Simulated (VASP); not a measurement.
Runs of VASP 6.6.1 on NaH. Symmetry: P6_3/mmc, No. 194, hexagonal system. The conventional cell has a = 3.953 Å, b = 3.953 Å, c = 4.828 Å, α = 90.00°, β = 90.00°, γ = 120.00°. Within 3.0 Å of Na (site symmetry -6m2) lie 5 H at 2.28 to 2.41 Å. Within 3.0 Å of H (site symmetry -6m2) lie 5 Na at 2.28 to 2.41 Å. 

| level | potentials or basis | k mesh | cutoff (eV) | gap on the mesh (eV) | pressure (GPa) |
| --- | --- | --- | --- | --- | --- |
| PBEsol | VASP PAW PBE potentials, release 64 (Na_pv, H) | 6 × 6 × 2 | 500 | 3.07 | -0.1 |
| PBE | VASP PAW PBE potentials, release 64 (Na_pv, H) | 6 × 6 × 2 | 500 | 3.33 | (b) |
| r2SCAN | VASP PAW PBE potentials, release 64 (Na_pv, H) | 6 × 6 × 4 | 550 | 3.68 | -0.1 |
| LDA | VASP PAW LDA potentials, release 64 (Na_pv, H) | 3 × 3 × 2 | 500 | 3.00 | (a) |
| PBEsol | VASP PAW PBE potentials, release 64 (Na_pv, H) | 6 × 6 × 4 | 500 | 3.07 | -0.1 |

Alike in all rows: task single point; no spin polarisation; cell as given; smearing gaussian 0.01 eV.

Question: Fill in the values left out.

Answer: (a) -1.4; (b) 0.3.

Caveats: some runs use coarse meshes; the structure was generated, so it needn't be the stable form of NaH; the PAW data sets were made with another functional, which shifts forces and pressure a little (at least some runs).

A k mesh can miss the band edges.

Wall times with 4 atoms in the input: LDA single point, 9.6 s; PBE single point, 22 s; PBEsol single point (2 runs), 24 to 29 s each; r2SCAN single point, 2.7 min. They ran on one MPI rank of Intel Xeon 8259CL. Launch command: `mpirun -np 1 vasp_std > vasp.out`. The times give a sense of scale, and aren't a controlled comparison. The hosts were shared with other jobs.
